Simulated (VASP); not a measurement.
# CaSe (Immm) in VASP: single point with HSE06

Aim: the single point of CaSe with HSE06.

All numbers are computed with VASP 6.6.1; they aren't measurements. Logs are shortened: lines on timing, memory, paths and dates and some standing lists are left out, and cuts for length are marked.

## 1. The cell of the first run

The structure is orthorhombic, space group Immm (No. 71). Conventional cell: a = 4.173 Å, b = 4.220 Å, c = 5.935 Å, α = 90.00°, β = 90.00°, γ = 90.00°. Within 3.9 Å of Ca (site symmetry mmm) lie 6 Se at 2.97 Å. Within 3.9 Å of Se (site symmetry mmm) lie 6 Ca at 2.97 Å.

## 2. Single point, HSE06 (shear xy strain +1.1%)

Contents of POSCAR:

```
CaSe
1.0
    0.0166181967      2.9675351259      2.9675351259
    2.9675351259      0.0166181967      2.9675351259
    2.9841533226      2.9841533226      0.0000000000
Ca Se
1 1
Direct
    0.0000000000      0.0000000000      0.0000000000
    0.5000000000      0.5000000000      0.5000000000
```

Contents of INCAR.step1:

```
PREC = Accurate ; ENCUT = 520
EDIFF = 1E-5 ; ISMEAR = 0
SIGMA = 0.01 ; LREAL = False
LASPH = True ; NELM = 60
ALGO = Normal ; ISIF = 2
LWAVE = True ; GGA = PE
NBANDS = 15 ; KPAR = 2
```

Contents of INCAR.step2:

```
PREC = Accurate ; ENCUT = 520
EDIFF = 1E-7 ; ISMEAR = 0
SIGMA = 0.01 ; LREAL = False
LASPH = True ; NELM = 60
ALGO = Normal ; ISIF = 2
LWAVE = False ; LCHARG = True
GGA = PE ; LHFCALC = True
HFSCREEN = 0.2079 ; PRECFOCK = Normal
LVHAR = True ; ISTART = 1
NBANDS = 15 ; KPAR = 2
```

Contents of KPOINTS:

```
regular mesh
0
Gamma
  6 6 6
```

Potentials or basis: VASP PAW PBE potentials, release 64 (Ca_sv, Se).

Run with:

```console
$ cat potpaw_PBE.64/Ca_sv/POTCAR potpaw_PBE.64/Se/POTCAR > POTCAR
$ cp INCAR.step1 INCAR
$ mpirun -np 2 vasp_std > vasp.out
$ cp INCAR.step2 INCAR
$ mpirun -np 2 vasp_std > vasp.out
```

OUTCAR:

```text
PREC = Accurate
   ENCUT = 520
   EDIFF = 1E-7
   ISMEAR = 0
   LREAL = False
   LASPH = True
   NELM = 60
   ISIF = 2
   GGA = PE
   LHFCALC = True
   HFSCREEN = 0.2079
   PRECFOCK = Normal
   ISTART = 1

 ion  position               nearest neighbor table
   1  0.000  0.000  0.000-   2 2.97   2 2.97   2 2.97   2 2.97   2 2.97   2 2.97
   2  0.500  0.500  0.500-   1 2.97   1 2.97   1 2.97   1 2.97   1 2.97   1 2.97

  LATTYP: Found a body centered orthorhombic cell.
 ALAT       =     4.1732267427
 B/A-ratio  =     1.0112630732
 C/A-ratio  =     1.4221777578

  Lattice vectors:

 A1 = (   2.9675351259,   0.0166181967,  -2.9675351259)
 A2 = (  -2.9675351259,  -0.0166181967,  -2.9675351259)
 A3 = (   0.0166181967,   2.9675351259,   2.9675351259)

Analysis of symmetry for initial positions (statically):
=====================================================================
 Subroutine PRICEL returns:
 Original cell was already a primitive cell.

 Routine SETGRP: Setting up the symmetry group for a
 body centered orthorhombic supercell.

 Subroutine GETGRP returns: Found  8 space group operations
 (whereof  8 operations were pure point group operations)
 out of a pool of  8 trial point group operations.

The static configuration has the point symmetry D_2h.

Analysis of symmetry for dynamics (positions and initial velocities):
=====================================================================
 Subroutine PRICEL returns:
 Original cell was already a primitive cell.

 Routine SETGRP: Setting up the symmetry group for a
 body centered orthorhombic supercell.

 Subroutine GETGRP returns: Found  8 space group operations
 (whereof  8 operations were pure point group operations)
 out of a pool of  8 trial point group operations.

The dynamic configuration has the point symmetry D_2h.

 Subroutine INISYM returns: Found  8 space group operations
 (whereof  8 operations are pure point group operations),
 and found     1 'primitive' translations

----------------------------------------------------------------------------------------

                                     Primitive cell

  volume of cell :      52.2642

  direct lattice vectors                    reciprocal lattice vectors
     0.016618197  2.967535126  2.967535126    -0.169438860  0.169438860  0.168490002
     2.967535126  0.016618197  2.967535126     0.169438860 -0.169438860  0.168490002
     2.984153323  2.984153323  0.000000000     0.167551713  0.167551713 -0.168490002

  length of vectors
     4.196761324  4.196761324  4.220230101     0.292929915  0.292929915  0.290750810
[... 102 lines left out ...]
  volume/ion in A,a.u.               =      26.13       176.35
  Fermi-wavevector in a.u.,A,eV,Ry     =   1.103351  2.085030 16.563492  1.217382
  Thomas-Fermi vector in A             =   2.239807
   LORBIT       =      0    0 simple, 1 ext, 2 COOP (PROOUT), +10 PAW based schemes
   GGA     = PE    functional components
   LHFCALC =     T    Hartree Fock is set to
   PRECFOCK=normal    Normal, Fast or Accurate (Low or Medium for compatibility)
   ENCUT4O =  -1.0   cutoff for four orbital integrals eV
   NKREDX  =     1    reduce k-point grid by
   NKREDY  =     1    reduce k-point grid by
   NKREDZ  =     1    reduce k-point grid by
   AEXX    =    0.2500 exact exchange contribution
   HFSCREEN=    0.2079 screening length (either q_TF or 0.3 A-1)
   HFSCREENC=   0.2079 screening length for correlation (either q_TF or 0.3 A-1)
   ENCUTFOCK=  -1.0 apply spherical cutoff to Coloumb kernel
   IVDW    =     0    specifies the selected vdW correction
   LEPSILON=     F    determine dielectric tensor
   LRPA    =     F    only Hartree local field effects (RPA)
 non-spin polarized calculation
 Gauss-broadening in eV      SIGMA  =   0.01
  energy-cutoff  :      520.00
  volume of cell :       52.26
 maximum number of plane-waves:      1420
  NGX = 24; NGY = 24; NGZ = 24

 number of electron      15.9999997 magnetization

 Free energy of the ion-electron system (eV)
  ---------------------------------------------------
  ext. energy  EPLUGINS =         0.00000000
  ---------------------------------------------------
  free energy    TOTEN  =       -10.68758943 eV

  energy without entropy =      -10.68758943  energy(sigma->0) =      -10.68758943

 E-fermi :   1.9543     XC(G=0):  -7.5950

 val. band max:        1.8368776428   @ k =   0.0000   0.0000   0.0000
 cond. band min:       4.8106618804   @ k =   0.5000   0.5000   0.0000
 fundamental gap:      2.9737842377
 Fermi energy:         1.9543284574

 k-point     1 :       0.0000    0.0000    0.0000
  band No.  band energies     occupation
      1     -41.0428      2.00000
      2     -20.5609      2.00000
      3     -20.5596      2.00000
      4     -20.5584      2.00000
      5     -11.0650      2.00000
      6       1.7700      2.00000
      7       1.8027      2.00000
      8       1.8369      2.00000
      9       6.0346      0.00000
     10       6.6928      0.00000
     11       6.7422      0.00000
     12       6.7861      0.00000
     13       7.3760      0.00000
     14       7.3763      0.00000
[... 401 lines left out ...]
      2     -20.6425      2.00000
      3     -20.6007      2.00000
      4     -20.5885      2.00000
      5     -10.3779      2.00000
      6      -0.9090      2.00000
      7       0.2080      2.00000
      8       0.7672      2.00000
      9       5.5840      0.00000
     10       8.6197      0.00000
     11       8.6459      0.00000
     12       9.1865      0.00000
     13       9.3460      0.00000
     14       9.4988      0.00000
     15      12.2582      0.00000

 [... further k-points ...]

------------------------ aborting loop because EDIFF is reached ----------------------------------------

  FORCE on cell =-STRESS in cart. coord.  units (eV):
  Direction    XX          YY          ZZ          XY          YZ          ZX
  --------------------------------------------------------------------------------------
  -------------------------------------------------------------------------------------
  Total        0.0808097      0.0808097      0.0792024     -0.1058228      0.0000000      0.0000000
  in kB        2.4772514      2.4772514      2.4279791     -3.2440382      0.0000000      0.0000000
  external PRESSURE =       2.4608273 kB  Pullay stress =       0.0000000 kB

 VOLUME and BASIS-vectors are now :
 -----------------------------------------------------------------------------
  energy-cutoff  :      520.00
  volume of cell :       52.26
      direct lattice vectors                 reciprocal lattice vectors
     0.016618197  2.967535126  2.967535126    -0.169438860  0.169438860  0.168490002
     2.967535126  0.016618197  2.967535126     0.169438860 -0.169438860  0.168490002
     2.984153323  2.984153323  0.000000000     0.167551713  0.167551713 -0.168490002

 POSITION                                       TOTAL-FORCE (eV/Angst)
 -----------------------------------------------------------------------------------
      0.00000      0.00000      0.00000         0.000000     -0.000000      0.000000
      2.98415      2.98415      2.96754        -0.000000      0.000000     -0.000000
 -----------------------------------------------------------------------------------
    total drift:                               -0.000005     -0.000006     -0.000005

  FREE ENERGIE OF THE ION-ELECTRON SYSTEM (eV)
  ---------------------------------------------------
  free  energy   TOTEN  =       -10.6875894336 eV

  energy  without entropy=      -10.6875894336  energy(sigma->0) =      -10.68758943
```

OUTCAR.step1:

```text
PREC = Accurate
   ENCUT = 520
   EDIFF = 1E-5
   ISMEAR = 0
   LREAL = False
[... 656 lines left out ...]
      0.00000      0.00000      0.00000         0.000000      0.000000      0.000000
      2.98415      2.98415      2.96754        -0.000000     -0.000000      0.000000
 -----------------------------------------------------------------------------------
    total drift:                                0.000000     -0.000000     -0.000000

  FREE ENERGIE OF THE ION-ELECTRON SYSTEM (eV)
  ---------------------------------------------------
  free  energy   TOTEN  =        -9.4826377711 eV

  energy  without entropy=       -9.4826377711  energy(sigma->0) =       -9.48263777
```

It took 88 min on 2 MPI ranks of Intel Xeon Platinum 8259CL at 2.50GHz (Skylake/Cascade Lake), shared host; peak memory 0.32 GiB.

What came out:

- Free energy: -10.6876 eV
- Pressure: 0.2 GPa
- Band gap on the k mesh: 2.97 eV (least direct gap 3.99 eV)

Levels at points of the mesh, in eV from the valence-band top:
| k point | band 6 | band 7 | band 8 | band 9 | band 10 | band 11 |
| --- | --- | --- | --- | --- | --- | --- |
| (0.00, 0.00, 0.00) | -0.07 | -0.03 | 0.00 | 4.20 | 4.86 | 4.91 |
| (0.50, 0.00, 0.00) | -3.57 | -1.31 | -1.26 | 5.32 | 6.93 | 7.04 |
| (0.50, 0.50, 0.00) | -2.80 | -1.11 | -1.01 | 2.97 | 5.95 | 6.44 |
| (0.00, 0.00, 0.50) | -3.58 | -1.26 | -1.22 | 5.36 | 6.91 | 7.03 |
| (0.50, 0.00, 0.50) | -2.80 | -1.06 | -1.06 | 2.97 | 5.94 | 6.44 |

Caveat: the cell differs from its parent crystal (shear xy strain +1.1%); the PAW data sets were made with another functional, which shifts forces and pressure a little. A k mesh can miss the band edges.
